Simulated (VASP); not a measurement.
Here is a VASP 6.6.1 calculation.

File INCAR:

```
  PREC = Accurate
  ENCUT = 600
  EDIFF = 1E-6
  ISMEAR = 0
  SIGMA = 0.05
  LREAL = False
  LASPH = True
  NELM = 120
  ALGO = Normal
  ISIF = 2
  LWAVE = False
  LCHARG = False
  GGA = PE
  NBANDS = 34
  GGA_COMPAT = False
```

KPOINTS

```
regular mesh
0
Gamma
  6 6 4
```

The input POSCAR:

```
SiO2
1.0
    4.4546503895     -2.5717742552      0.0001001973
    4.4546503895      2.5717742552      0.0001001973
    0.0001242236      0.0000000000      5.7827128186
Si O
3 6
Direct
    0.4761249469      0.0001220480      0.1666680772
    0.5236816441      0.4763183559      0.5000000000
    0.9998779520      0.5238750531      0.8333319228
    0.2561718722      0.5856621008      0.7058179218
    0.8417709284      0.4144760986      0.6275210758
    0.5855239014      0.1582290716      0.3724789242
    0.1579912293      0.2564303736      0.0392106703
    0.4143378992      0.7438281278      0.2941820782
    0.7435696264      0.8420087707      0.9607893297
```

Potentials or basis: VASP PAW PBE potentials, release 64 (Si, O).

Command:

```bash
$ cat potpaw_PBE.64/Si/POTCAR potpaw_PBE.64/O/POTCAR > POTCAR
$ mpirun -np 1 vasp_std > vasp.out
```

**Question.** What does it give for the largest force?

**Answer.** 0.814 eV/Å.

**Question.** What does it give for the pressure?

**Answer.** -14.5 GPa.

**Question.** What does it give for the band gap on the k mesh?

**Answer.** 4.86 eV (least direct gap 5.13 eV).

Forces on the atoms (eV/Å):
```
Si   0.170 -0.098  0.000
Si   0.000  0.196  0.000
Si  -0.170 -0.098  0.000
O   -0.487 -0.427 -0.492
O    0.127  0.636  0.492
O   -0.127  0.636 -0.492
O    0.614 -0.208 -0.493
O    0.487 -0.427  0.492
O   -0.614 -0.208  0.493
```

Caveat: the cell differs from its parent crystal (strain +0.025 along x and y, +0.050 along z); the cell stands under tension. A k mesh can miss the band edges.

Cost: the PBE single point behind this (9 atoms in its input) took 5.9 min of wall time on one MPI rank of virtual AMD Turin. The host was shared with other jobs, which can slow a run.
